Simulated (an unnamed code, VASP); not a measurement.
## One calculation of AlAs, two programs

```
As Al
1.0
     0.00000    2.86765    2.86765
     2.86765    0.00000    2.86765
     2.86765    2.86765    0.00000
As Al
1 1
Direct
  0.75000 0.75000 0.75000
  0.00000 0.00000 0.00000
```

Alike in both runs: task single point; functional RPBE; dispersion D4; k mesh 8 × 8 × 8; occupations fermi-dirac, width 0.05 eV; no spin polarisation.

|  | VASP | unnamed code |
| --- | --- | --- |
| version | VASP 6.6.1 | unnamed code |
| potentials or method | VASP PAW PBE potentials, release 64 (As, Al) | unnamed-code PAW |
| plane-wave cutoff (eV) | 500 | 420 |
| valence electrons in the cell | 8 | 18 |

The unnamed code gave:

- gap on the k mesh at the Fermi level (eV): 1.59
- least direct gap on the mesh (eV): 1.88
- pressure (GPa): -3.6

Task: Which values does VASP return?

Result: gap on the k mesh at the Fermi level (eV): 1.58; least direct gap on the mesh (eV): 1.89; pressure (GPa): -3.5.

VASP's potentials were made for PBE, not for RPBE. VASP's potentials hold 8 valence electrons a cell and the unnamed code's 18, so a difference there can come from the potentials and not from the codes.

Cost of the runs:

- unnamed code: 0.54 s of wall time on 2 threads of an Intel Xeon Platinum 8581C (Emerald Rapids), started by `dft run input.yaml --threads 2 --pin off --max-ram 5120MiB --backend cpu --events-out ev --progress --plain --runs-dir out`.

Each time is that of a single run on a host shared with other jobs, which can slow it. A run may also have computed things that aren't shown. The unnamed code was a development build.
